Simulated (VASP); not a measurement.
MgO: elastic constants with LDA

The system is MgO.

```
Mg O
1.0
     0.00000    2.07575    2.07575
     2.07575    0.00000    2.07575
     2.07575    2.07575    0.00000
Mg O
1 1
Direct
  0.00000 0.00000 0.00000
  0.50000 0.50000 0.50000
```

* Program: VASP 6.6.1
* Task: elastic constants
* Functional: LDA
* Potentials or basis: VASP PAW LDA potentials, release 64 (Mg, O)
* Cutoff: 600 eV
* k mesh: 10 × 10 × 10
* Occupations: gaussian, width 0.01 eV
* Spin: no spin polarisation
* Dipole correction: no
* Ions in elastic constants: relaxed
* Further INCAR settings: ALGO = Normal; EDIFF = 1e-08; NBANDS = 11; IBRION = 6; POTIM = 0.015; NSW = 1; ISIF = 3

- Elastic constants C11, C12, C44: 335, 95, 156 GPa
- Voigt bulk modulus: 175 GPa
- Highest phonon frequency at Γ, LO-TO splitting left out: 420 cm⁻¹

Phonon frequencies in cm⁻¹ (negative: imaginary):
```tsv
q point	frequencies
(0.000, 0.000, 0.000)	0 0 0 420 420 420
```

Elastic tensor in Voigt notation (GPa, in the Cartesian axes of the cell as first typed):
```
335  95  95   0   0   0
 95 335  95   0   0   0
 95  95 335   0   0   0
  0   0   0 156   0   0
  0   0   0   0 156   0
  0   0   0   0   0 156
```

Clamped-ion elastic tensor (GPa):
```
335  95  95   0   0   0
 95 335  95   0   0   0
 95  95 335   0   0   0
  0   0   0 156   0   0
  0   0   0   0 156   0
  0   0   0   0   0 156
```

Note on the elastic constants: the cell is under a tension of 1.0 GPa (a pressure of −1.0 GPa), the mean of the first three numbers on OUTCAR's first "in kB" line. By convention, VASP's IBRION = 6 tables give the curvature of the energy in logarithmic strain, while the moduli and stability follow from the slopes of stress against strain. In a stressed cell the two differ by the pressure in the nine constants of the upper-left block (C11, C12, …, C33). So 1.0 GPa was taken from those nine, and the others, such as C44, are unchanged. That makes C11 335 GPa in place of 336, and the Voigt bulk modulus 175 GPa in place of 176.

It took 5.3 min on 1 thread of Intel Xeon 8259CL, with other jobs on the host, peak memory 0.24 GiB.
